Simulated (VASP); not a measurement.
Write the native input for VASP 6.6.1 that does the following.

* Task: single point
* Functional: PBE
* Potentials or basis: VASP PAW PBE potentials, release 64 (Ho_3, Mo_sv, N), 4f in core
* Cutoff: 600 eV
* k mesh: 3 × 3 × 4
* Occupations: gaussian, width 0.15 eV
* Spin: collinear spin
* Starting moments: [0.0, 1.0, 0.0, 0.0] μB
* Dipole correction: no
* Further INCAR settings: ALGO = Normal; EDIFF = 1e-06; NBANDS = 28

The structure of HoMoN2 lies in POSCAR:

```
HoMoN2
1.0
    3.9776252561      0.0000000000      0.0000000000
    0.0000000000      3.9776252561      0.0000000000
    0.0000000000      0.0000000000      3.2423325966
Ho Mo N
1 1 2
Direct
    0.5000000000      0.5000000000      0.0000000000
    0.0000000000      0.0000000000      0.5000000000
    0.5000000000      0.0000000000      0.5000000000
    0.0000000000      0.5000000000      0.5000000000
```

The cell was generated, and may not be a known phase.

One way to write it, as run:

INCAR

```
  ALGO = Normal
  EDIFF = 1E-6
  ENCUT = 600
  GGA = PE
  GGA_COMPAT = F
  ISIF = 2
  ISMEAR = 0
  ISPIN = 2
  LASPH = T
  LCHARG = T
  LELF = T
  LMAXMIX = 6
  LORBIT = 11
  LREAL = F
  LVHAR = T
  LWAVE = F
  MAGMOM = 0 1 0 0
  NBANDS = 28
  NELM = 200
  PREC = Accurate
  SIGMA = 0.15
```

KPOINTS

```
k-points
0
Gamma
  3 3 4
```

Potentials or basis: VASP PAW PBE potentials, release 64 (Ho_3, Mo_sv, N), 4f in core.

Command:

```console
$ cat potpaw_PBE.64/Ho_3/POTCAR potpaw_PBE.64/Mo_sv/POTCAR potpaw_PBE.64/N/POTCAR > POTCAR
$ mpirun -np 1 vasp_std > vasp.out
```

Results of the run:

```json
{"Pressure": "0.2 GPa", "Net moment": "0.00 μB per cell", "Valence electrons inside the program's atomic spheres": "Ho 8.29; Mo 12.51; N 3.72"}
```

Caveat: the k points lie up to 0.53 Å⁻¹ apart; the magnetic or orbital state may not be the lowest; the moments typed at the start vanished in this run.

Run time: 16 s on 1 thread of Intel(R) Xeon(R) 6975P-C (Granite Rapids) (shared host), peak memory 0.21 GiB.
